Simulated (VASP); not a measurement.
CsAl2: single point with r2SCAN

Crystal: CsAl2.

```
CELL_PARAMETERS angstrom
0.00000 4.44835 4.44835
4.44835 0.00000 4.44835
4.44835 4.44835 0.00000
ATOMIC_POSITIONS crystal
Cs 0.00000 0.00000 0.00000
Cs 0.25000 0.25000 0.25000
Al 0.62500 0.62500 0.62500
Al 0.12500 0.62500 0.62500
Al 0.62500 0.62500 0.12500
Al 0.62500 0.12500 0.62500
```

```json
{
 "Program": "VASP 6.6.1",
 "Task": "single point",
 "Functional": "r2SCAN",
 "Potentials or basis": "VASP PAW PBE potentials, release 64 (Cs_sv, Al)",
 "Cutoff": "520 eV",
 "k mesh": "4 × 4 × 4",
 "Occupations": "gaussian, width 0.1 eV",
 "Spin": "no spin polarisation",
 "Dipole correction": "no",
 "Further INCAR settings": "ALGO = Normal; EDIFF = 1e-07; NBANDS = 24"
}
```

- Pressure: 0.1 GPa
- Band gap on the k mesh: zero (bands 15 and 16 overlap by 1.86 eV)

Levels at points of the mesh, in eV from the Fermi level:
```tsv
k point	band 13	band 14	band 15	band 16	band 17	band 18
(0.00, 0.00, 0.00)	-2.60	-0.75	-0.75	-0.75	-0.75	-0.75
(0.50, 0.00, 0.00)	-1.78	-0.38	-0.38	1.66	1.66	2.41
(0.50, 0.50, 0.00)	-1.21	-1.21	1.11	1.11	1.62	1.62
```

It took 5.9 min on 1 thread of Oxide Virtual Turin-like Processor, with other jobs on the host, peak memory 0.33 GiB.

Caveat: the PAW data sets were made with another functional, which shifts forces and pressure a little; spin-orbit coupling is left out, which moves the levels of the heavy elements.
